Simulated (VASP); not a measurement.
# Ge3SbSe (Pm-3m) in VASP: further runs

The runs below take Ge3SbSe through single point, with PBE.

All numbers are computed with VASP 6.6.1; they aren't measurements. Logs are shortened: lines on timing, memory, paths and dates and some standing lists are left out, and cuts for length are marked.

**1. The cell of the first run**

Symmetry: Pm-3m, No. 221, cubic system. Conventional cell: a = 5.157 Å, b = 5.157 Å, c = 5.157 Å, α = 90.00°, β = 90.00°, γ = 90.00°. Ge (site symmetry 4/mmm) has 2 Se at 2.58 Å within 3.4 Å. Sb (site symmetry m-3m) has 12 Ge at 3.65 Å and 8 Se at 4.47 Å within 4.8 Å. Se (site symmetry m-3m) has 6 Ge at 2.58 Å within 3.4 Å.

**2. Single point, PBE**

Input file INCAR:

```
SYSTEM = Ge3SbSe
PREC = Accurate ; ENCUT = 500
EDIFF = 1E-6 ; ISMEAR = 0
SIGMA = 0.1 ; LREAL = .FALSE.
LASPH = .TRUE. ; NELM = 120
ALGO = Normal ; ISIF = 2
LWAVE = .FALSE. ; LCHARG = .FALSE.
GGA = PE ; NBANDS = 34
GGA_COMPAT = .FALSE.
```

Input file KPOINTS:

```
Automatic mesh
0
G
  8 8 8
  0 0 0
```

Input file POSCAR:

```
Ge3SbSe
1.0
    5.1574187635      0.0000000000      0.0000000000
    0.0000000000      5.1574187635      0.0000000000
    0.0000000000      0.0000000000      5.1574187635
Ge Sb Se
3 1 1
Direct
    0.5000000000      0.0000000000      0.0000000000
    0.0000000000      0.5000000000      0.0000000000
    0.0000000000      0.0000000000      0.5000000000
    0.5000000000      0.5000000000      0.5000000000
    0.0000000000      0.0000000000      0.0000000000
```

Potentials or basis: VASP PAW PBE potentials, release 64 (Ge_d, Sb, Se).

On the command line:

```console
cat potpaw_PBE.64/Ge_d/POTCAR potpaw_PBE.64/Sb/POTCAR potpaw_PBE.64/Se/POTCAR > POTCAR
mpirun -np 1 vasp_std > vasp.out
```

OUTCAR:

```text
SYSTEM = Ge3SbSe
   PREC = Accurate
   ENCUT = 500
   EDIFF = 1E-6
   ISMEAR = 0
   LREAL = .FALSE.
   LASPH = .TRUE.
   NELM = 120
   ISIF = 2
   GGA = PE

 ion  position               nearest neighbor table
   1  0.500  0.000  0.000-   5 2.58   5 2.58
   2  0.000  0.500  0.000-   5 2.58   5 2.58
   3  0.000  0.000  0.500-   5 2.58   5 2.58
   4  0.500  0.500  0.500-
   5  0.000  0.000  0.000-   1 2.58   2 2.58   3 2.58   3 2.58   2 2.58   1 2.58

  LATTYP: Found a simple cubic cell.
 ALAT       =     5.1574187635

  Lattice vectors:

 A1 = (   5.1574187635,   0.0000000000,   0.0000000000)
 A2 = (   0.0000000000,   5.1574187635,   0.0000000000)
 A3 = (   0.0000000000,   0.0000000000,   5.1574187635)

Analysis of symmetry for initial positions (statically):
=====================================================================
 Subroutine PRICEL returns:
 Original cell was already a primitive cell.

 Routine SETGRP: Setting up the symmetry group for a
 simple cubic supercell.

 Subroutine GETGRP returns: Found 48 space group operations
 (whereof 48 operations were pure point group operations)
 out of a pool of 48 trial point group operations.

The static configuration has the point symmetry O_h .

Analysis of symmetry for dynamics (positions and initial velocities):
=====================================================================
 Subroutine PRICEL returns:
 Original cell was already a primitive cell.

 Routine SETGRP: Setting up the symmetry group for a
 simple cubic supercell.

 Subroutine GETGRP returns: Found 48 space group operations
 (whereof 48 operations were pure point group operations)
 out of a pool of 48 trial point group operations.

The dynamic configuration has the point symmetry O_h .

 Subroutine INISYM returns: Found 48 space group operations
 (whereof 48 operations are pure point group operations),
 and found     1 'primitive' translations

----------------------------------------------------------------------------------------

                                     Primitive cell

  volume of cell :     137.1820

  direct lattice vectors                    reciprocal lattice vectors
     5.157418763  0.000000000  0.000000000     0.193895444  0.000000000  0.000000000
     0.000000000  5.157418763  0.000000000     0.000000000  0.193895444  0.000000000
     0.000000000  0.000000000  5.157418763     0.000000000  0.000000000  0.193895444

  length of vectors
     5.157418763  5.157418763  5.157418763     0.193895444  0.193895444  0.193895444

  position of ions in fractional coordinates (direct lattice)
     0.500000000  0.000000000  0.000000000
     0.000000000  0.500000000  0.000000000
     0.000000000  0.000000000  0.500000000
     0.500000000  0.500000000  0.500000000
     0.000000000  0.000000000  0.000000000

  ion indices of the primitive-cell ions
   primitive index   ion index
                 1           1
                 2           2
                 3           3
                 4           4
                 5           5

----------------------------------------------------------------------------------------

 KPOINTS: Automatic mesh

Automatic generation of k-mesh.
 Grid dimensions read from file:
 generate k-points for:    8    8    8

 Generating k-lattice:

  Cartesian coordinates                     Fractional coordinates (reciprocal lattice)
     0.024236930  0.000000000  0.000000000     0.125000000  0.000000000  0.000000000
     0.000000000  0.024236930  0.000000000     0.000000000  0.125000000  0.000000000
     0.000000000  0.000000000  0.024236930     0.000000000  0.000000000  0.125000000

  Length of vectors
     0.024236930  0.024236930  0.024236930

  Shift w.r.t. Gamma in fractional coordinates (k-lattice)
     0.000000000  0.000000000  0.000000000

 Subroutine IBZKPT returns following result:
 ===========================================

 Found     35 irreducible k-points:

 Following reciprocal coordinates:
            Coordinates               Weight
  0.000000  0.000000  0.000000      1.000000
  0.125000  0.000000  0.000000      6.000000
  0.250000  0.000000  0.000000      6.000000
  0.375000  0.000000  0.000000      6.000000
  0.500000  0.000000  0.000000      3.000000
  0.125000  0.125000  0.000000     12.000000
[... 16 lines left out ...]
  0.375000  0.375000  0.125000     24.000000
  0.500000  0.375000  0.125000     24.000000
 [... further k-points ...]
   k-points           NKPTS =     35   k-points in BZ     NKDIM =     35   number of bands    NBANDS=     34
   number of dos      NEDOS =    301   number of ions     NIONS =      5
   total plane-waves  NPLWV =  64000
   dimension x,y,z NGX =    40 NGY =   40 NGZ =   40
   dimension x,y,z NGXF=    80 NGYF=   80 NGZF=   80
   ions per type =               3   1   1
   NGX,Y,Z   is equivalent  to a cutoff of  12.89, 12.89, 12.89 a.u.
   NGXF,Y,Z  is equivalent  to a cutoff of  25.79, 25.79, 25.79 a.u.
 SYSTEM =  Ge3SbSe
   PREC   = accura    normal or accurate (medium, high low for compatibility)
   ISTART =      0    job   : 0-new  1-cont  2-samecut
   ICHARG =      2    charge: 1-file 2-atom 10-const
   ISPIN  =      1    spin polarized calculation?
   LNONCOLLINEAR =      F non collinear calculations
   LSORBIT =      F    spin-orbit coupling
   LASPH  =      T    aspherical Exc in radial PAW
   ENCUT  =  500.0 eV  36.75 Ry    6.06 a.u.   9.40  9.40  9.40*2*pi/ulx,y,z
   NELM   =    120;   NELMIN=  2; NELMDL= -5     # of ELM steps
   EDIFF  = 0.1E-05   stopping-criterion for ELM
   LREAL  =      F    real-space projection
   EDIFFG = 0.1E-04   stopping-criterion for IOM
   NSW    =      0    number of steps for IOM
   IBRION =     -1    ionic relax: 0-MD 1-quasi-New 2-CG
   NFREE  =      0    steps in history (QN), initial steepest desc. (CG)
   ISIF   =      2    stress and relaxation
   ISYM   =      2    0-nonsym 1-usesym 2-fastsym
   POTIM  = 0.5000    time-step for ionic-motion
   TEBEG  =    0.0;   TEEND  =   0.0 temperature during run
   PSTRESS=    0.0 pullay stress
   NELECT =      53.0000    total number of electrons
   NUPDOWN=      -1.0000    fix difference up-down
   EMIN   =  10.00;   EMAX   =-10.00  energy-range for DOS
   EFERMI =   0.00;   METHOD = LEGACY
   ISMEAR =     0;   SIGMA  =   0.10  broadening in eV -4-tet -1-fermi 0-gaus
   EFERMI_NEDOS =   21; number of points for ismear=-14 and -15
   IALGO  =     38    algorithm
   IMIX   =      4    mixing-type and parameters
     AMIX     =   0.40;   BMIX     =  1.00
     AMIX_MAG =   1.60;   BMIX_MAG =  1.00
  volume/ion in A,a.u.               =      27.44       185.15
  Fermi-wavevector in a.u.,A,eV,Ry     =   1.192343  2.253201 19.343142  1.421681
  Thomas-Fermi vector in A             =   2.328383
   LORBIT       =      0    0 simple, 1 ext, 2 COOP (PROOUT), +10 PAW based schemes
   GGA     = PE    functional components
   LHFCALC =     F    Hartree Fock is set to
   AEXX    =    0.0000 exact exchange contribution
   IVDW    =     0    specifies the selected vdW correction
   LEPSILON=     F    determine dielectric tensor
   LRPA    =     F    only Hartree local field effects (RPA)
 non-spin polarized calculation
 Gauss-broadening in eV      SIGMA  =   0.10
  energy-cutoff  :      500.00
  volume of cell :      137.18
 maximum number of plane-waves:      3514
 NGX is ok and might be reduce to    40

 number of electron      53.0000024 magnetization

 Free energy of the ion-electron system (eV)
  ---------------------------------------------------
  ext. energy  EPLUGINS =         0.00000000
  ---------------------------------------------------
  free energy    TOTEN  =       -18.24382766 eV

  energy without entropy =      -18.23322524  energy(sigma->0) =      -18.23852645

 E-fermi :   4.4638     XC(G=0):  -9.4645

 val. band max:        4.4452248239   @ k =   0.3750   0.2500   0.0000
 cond. band min:       4.5055925937   @ k =   0.2500   0.2500   0.1250
 fundamental gap:      0.0603677698
 Fermi energy:         4.4638087040

 k-point     1 :       0.0000    0.0000    0.0000
  band No.  band energies     occupation
      1     -20.7065      2.00000
      2     -20.6711      2.00000
      3     -20.6711      2.00000
      4     -20.6651      2.00000
      5     -20.6651      2.00000
      6     -20.6651      2.00000
[... 26 lines left out ...]
     33       8.7654      0.00000
     34       8.7654      0.00000

 k-point     2 :       0.1250    0.0000    0.0000
  band No.  band energies     occupation
      1     -20.7052      2.00000
      2     -20.6720      2.00000
      3     -20.6711      2.00000
      4     -20.6651      2.00000
      5     -20.6644      2.00000
      6     -20.6644      2.00000
[... 26 lines left out ...]
     33       8.8330      0.00000
     34       9.1594      0.00000

 k-point     3 :       0.2500    0.0000    0.0000
  band No.  band energies     occupation
      1     -20.7016      2.00000
      2     -20.6745      2.00000
      3     -20.6711      2.00000
      4     -20.6650      2.00000
      5     -20.6622      2.00000
      6     -20.6622      2.00000
[... 26 lines left out ...]
     33       9.0254      0.00000
     34       9.0653      0.00000

 k-point     4 :       0.3750    0.0000    0.0000
  band No.  band energies     occupation
      1     -20.6971      2.00000
      2     -20.6779      2.00000
      3     -20.6710      2.00000
      4     -20.6650      2.00000
      5     -20.6588      2.00000
      6     -20.6588      2.00000
[... 26 lines left out ...]
     33       7.1622      0.00000
     34       9.2914      0.00000

 k-point     5 :       0.5000    0.0000    0.0000
  band No.  band energies     occupation
      1     -20.6947      2.00000
      2     -20.6799      2.00000
      3     -20.6711      2.00000
      4     -20.6649      2.00000
      5     -20.6548      2.00000
      6     -20.6548      2.00000
[... 621 lines left out ...]
 k-point    22 :       0.5000    0.2500    0.1250
  band No.  band energies     occupation
      1     -20.6899      2.00000
      2     -20.6806      2.00000
      3     -20.6747      2.00000
      4     -20.6617      2.00000
      5     -20.6549      2.00000
      6     -20.6549      2.00000
[... 26 lines left out ...]
     33       7.4749      0.00000
     34       9.0497      0.00000

 k-point    23 :       0.3750    0.3750    0.1250
  band No.  band energies     occupation
      1     -20.6886      2.00000
      2     -20.6795      2.00000
      3     -20.6770      2.00000
      4     -20.6596      2.00000
      5     -20.6576      2.00000
      6     -20.6564      2.00000
[... 26 lines left out ...]
     33       7.1762      0.00000
     34       8.0886      0.00000

 k-point    24 :       0.5000    0.3750    0.1250
  band No.  band energies     occupation
      1     -20.6862      2.00000
      2     -20.6809      2.00000
      3     -20.6779      2.00000
      4     -20.6590      2.00000
      5     -20.6551      2.00000
      6     -20.6550      2.00000
[... 26 lines left out ...]
     33       7.4981      0.00000
     34       7.7959      0.00000

 [... further k-points ...]

------------------------ aborting loop because EDIFF is reached ----------------------------------------

  FORCE on cell =-STRESS in cart. coord.  units (eV):
  Direction    XX          YY          ZZ          XY          YZ          ZX
  --------------------------------------------------------------------------------------
  -------------------------------------------------------------------------------------
  Total        0.0077588      0.0077588      0.0077588     -0.0000000      0.0000000     -0.0000000
  in kB        0.0906162      0.0906162      0.0906162     -0.0000000      0.0000000     -0.0000000
  external PRESSURE =       0.0906162 kB  Pullay stress =       0.0000000 kB

 VOLUME and BASIS-vectors are now :
 -----------------------------------------------------------------------------
  energy-cutoff  :      500.00
  volume of cell :      137.18
      direct lattice vectors                 reciprocal lattice vectors
     5.157418763  0.000000000  0.000000000     0.193895444  0.000000000  0.000000000
     0.000000000  5.157418763  0.000000000     0.000000000  0.193895444  0.000000000
     0.000000000  0.000000000  5.157418763     0.000000000  0.000000000  0.193895444

 POSITION                                       TOTAL-FORCE (eV/Angst)
 -----------------------------------------------------------------------------------
      2.57871      0.00000      0.00000         0.000000      0.000000      0.000000
      0.00000      2.57871      0.00000         0.000000      0.000000      0.000000
      0.00000      0.00000      2.57871         0.000000      0.000000      0.000000
      2.57871      2.57871      2.57871         0.000000      0.000000      0.000000
      0.00000      0.00000      0.00000         0.000000      0.000000      0.000000
 -----------------------------------------------------------------------------------
    total drift:                               -0.000000      0.000000     -0.000000

  FREE ENERGIE OF THE ION-ELECTRON SYSTEM (eV)
  ---------------------------------------------------
  free  energy   TOTEN  =       -18.2438276593 eV

  energy  without entropy=      -18.2332252393  energy(sigma->0) =      -18.23852645
```

Wall time 2.9 min (1 thread of Intel Xeon 8481C, shared host); peak memory 0.34 GiB.

Results:

| Property | Result |
| --- | --- |
| Free energy | -18.2438 eV |
| Pressure | 0.0 GPa |
| Band gap on the k mesh | zero (an odd number of electrons rules out a gap without spin polarisation) |

Levels at points of the mesh, in eV from the Fermi level:
```tsv
k point	band 23	band 24	band 25	band 26	band 27	band 28	band 29	band 30
(0.00, 0.00, 0.00)	-5.79	-1.34	-1.34	-1.34	0.98	0.98	0.98	3.38
(0.50, 0.00, 0.00)	-1.84	-1.84	-0.89	-0.24	-0.17	0.76	0.76	1.22
(0.50, 0.50, 0.00)	-1.88	-1.65	-0.69	-0.69	-0.61	-0.48	-0.48	1.04
(0.50, 0.50, 0.50)	-3.73	-0.49	-0.49	-0.49	1.11	1.11	1.79	2.65
```

Caveat: spin-orbit coupling is left out, which moves the levels of the heavy elements; an odd number of electrons without spin polarisation forces a metal; a magnetic or distorted state may lie lower.

**3. Single point, PBE**

Input file INCAR:

```
PREC = Accurate
ENCUT = 500
EDIFF = 1E-6
ISMEAR = 0
SIGMA = 0.1
LREAL = F
LASPH = T
NELM = 120
ALGO = Normal
ISIF = 2
LWAVE = F
LCHARG = F
GGA = PE
NBANDS = 34
GGA_COMPAT = F
```

Input file KPOINTS:

```
Automatic mesh
0
Gamma
  4 4 4
```

POSCAR is that of step 2.

Potentials or basis: VASP PAW PBE potentials, release 64 (Ge_d, Sb, Se).

On the command line:

```console
cat potpaw_PBE.64/Ge_d/POTCAR potpaw_PBE.64/Sb/POTCAR potpaw_PBE.64/Se/POTCAR > POTCAR
mpirun -np 1 vasp_std > vasp.out
```

Wall time 56 s (1 thread of Intel Xeon 8481C, shared host); peak memory 0.26 GiB.

Results (log left out):

| Item | Value |
| --- | --- |
| Free energy | -17.9657 eV |
| Pressure | 0.4 GPa |
| Band gap on the k mesh | zero (an odd number of electrons rules out a gap without spin polarisation) |

Levels at points of the mesh, in eV from the Fermi level:
```csv
k point,band 24,band 25,band 26,band 27,band 28,band 29
"(0.00, 0.00, 0.00)",-1.36,-1.36,-1.36,0.95,0.95,0.95
"(0.50, 0.00, 0.00)",-1.86,-0.89,-0.26,-0.20,0.74,0.74
"(0.50, 0.50, 0.00)",-1.67,-0.69,-0.69,-0.63,-0.50,-0.50
"(0.50, 0.50, 0.50)",-0.47,-0.47,-0.47,1.08,1.08,1.78
```

Caveat: spin-orbit coupling is left out, which moves the levels of the heavy elements; an odd number of electrons without spin polarisation forces a metal; a magnetic or distorted state may lie lower.

The gap in the log of VASP goes by the Fermi energy; the results here count the filled bands.